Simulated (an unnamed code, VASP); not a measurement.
SnO: VASP beside the unnamed code

File INCAR:

```
SYSTEM = SnO
PREC = Accurate
ENCUT = 600
EDIFF = 1E-7
ISMEAR = 0
SIGMA = 0.1
LREAL = .False.
LASPH = .True.
NELM = 80
ALGO = Fast
ISIF = 3
LWAVE = .False.
LCHARG = .False.
GGA = PE
IVDW = 12
IBRION = 2
NSW = 100
EDIFFG = -0.005
KPAR = 4
```

KPOINTS

```
regular mesh
0
Gamma
  10 10 4
  0 0 0
```

POSCAR

```
SnO
1.0
    2.7089383361     -2.7094791371      0.0000000000
    2.7089383361      2.7094791371      0.0000000000
    0.0000000000      0.0000000000      9.5093373003
Sn O
4 4
Direct
   -0.0000151320      0.0000151320      0.0006772498
    0.0000151320     -0.0000151320      0.5006772498
    0.5000222364      0.4999777636      0.2563304307
    0.4999777636      0.5000222364      0.7563304307
    1.0000806531      0.4998861385      0.3784961597
   -0.0000806531      0.5001138615      0.8784961597
    0.5001138615     -0.0000806531      0.3784961597
    0.4998861385      1.0000806531      0.8784961597
```

Input for the unnamed code:

```yaml
crystal:
  lattice:
    - [2.7089383445, -2.7094791438, 0.0]
    - [2.7089383445, 2.7094791438, 0.0]
    - [0.0, 0.0, 9.5093374046]
  atoms:
    - { symbol: Sn, position: [-1.514e-05, 1.514e-05, 0.0006772481] }
    - { symbol: Sn, position: [1.514e-05, -1.514e-05, 0.5006772481] }
    - { symbol: Sn, position: [0.5000222453, 0.4999777547, 0.2563304326] }
    - { symbol: Sn, position: [0.4999777547, 0.5000222453, 0.7563304326] }
    - { symbol: O, position: [1.0000806617, 0.4998861294, 0.3784961596] }
    - { symbol: O, position: [-8.06617e-05, 0.5001138706, 0.8784961596] }
    - { symbol: O, position: [0.5001138706, -8.06617e-05, 0.3784961596] }
    - { symbol: O, position: [0.4998861294, 1.0000806617, 0.8784961596] }
basis:
  ecutwfc: 420
kpoints:
  mp_grid: { grid: [10, 10, 4] }
hamiltonian:
  xc: pbe
  dispersion: d3bj
scf:
  occupations: { method: gaussian, width: 0.1 }
output:
  forces: true
  stress: true
  eigenvalues: true
relax:
  adjacent_minimum: "off"
  f_tol: 0.005
  max_steps: 80
  cell: { stress_tol: 0.05 }
```

Alike in both runs: task relaxation of cell and atoms; functional PBE; dispersion D3(BJ); k mesh 10 × 10 × 4; occupations gaussian, width 0.1 eV; no spin polarisation.

|  | VASP | unnamed code |
| --- | --- | --- |
| version | VASP 6.6.1 | unnamed code |
| potentials or method | VASP PAW PBE potentials, release 64 (Sn_d, O) | scalar-relativistic, plane waves, PAW |
| plane-wave cutoff (eV) | 600 | 420 |
| valence electrons in the cell | 80 | 80 |

|  | VASP | unnamed code | unnamed code less VASP |
| --- | --- | --- | --- |
| gap on the k mesh at the Fermi level, each at its own relaxed structure (eV) | none | none | - |
| relaxed volume (Å³/atom) | 17.45 | 17.51 | +0.061 |
| relaxed length of the cell vector where the two differ most in proportion (Å) | 9.483 | 9.518 | +0.0353 |

A gap of «none» marks a metal or a gap that the smearing closes.

How long it took:

|  | VASP | unnamed code |
| --- | --- | --- |
| wall time | not given | 112 s |
| run on | 4 cores (one MPI rank each) | 2 threads |
| processor | virtual AMD Turin | Intel Xeon Platinum 8375C (Ice Lake) |
| launch command | `mpirun -np 4 vasp_std > vasp.out` | `dft run input.yaml --threads 2 --pin off --max-ram 5120MiB --backend cpu --events-out ev --progress --plain --runs-dir out` |

Each run was timed once on a shared host, so it is rough. The unnamed code's time covers its whole relaxation, of 4 steps. The unnamed code was a development build.
